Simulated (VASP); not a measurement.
Crystal: Fe.

```
Fe
1.0
     0.00000    1.94174    1.96511
     1.49844    0.00000    1.96511
     1.49844    1.94174    0.00000
Fe
1
Direct
  0.00000 0.00000 0.00000
```

Base run:

| Item | Value |
| --- | --- |
| Program | VASP 6.6.1 |
| Functional | PBEsol |
| Potentials or basis | VASP PAW PBE potentials, release 64 (Fe) |
| Cutoff | 520 eV |
| k mesh | 11 × 11 × 11 |
| Occupations | fermi-dirac, width 0.05 eV |
| Spin | collinear spin, ferromagnetic start |
| Starting moments | [1.5] μB |
| Fixed moment | 1.5 μB |

Its results: pressure -20.3 GPa; site moments Fe +1.50 μB.

Q: The run is repeated on the same cell with these changes: fixed moment from 1.5 μB to 0.8 μB; moments at the start from [1.5] to [0.8]. What comes out?

A: Pressure -26.1 GPa; site moments Fe +0.81 μB.

Caveats: the PAW data sets were made with another functional, which shifts forces and pressure a little; the total moment is fixed, so each spin has its own Fermi level and the state may be an excited one; the stress differs along the axes, from -24 to -17 GPa (at least some runs); the stress differs along the axes, from -32 to -17 GPa (at least some runs).

Run times: of two timed runs behind this (PBEsol single point), the shorter needed 33 s of wall time and the longer 34 s, on one MPI rank of Intel Xeon Platinum 8559C (Emerald Rapids). Launch command: `mpirun -np 1 vasp_std > vasp.out`. The hosts were shared with other jobs, which can slow a run.
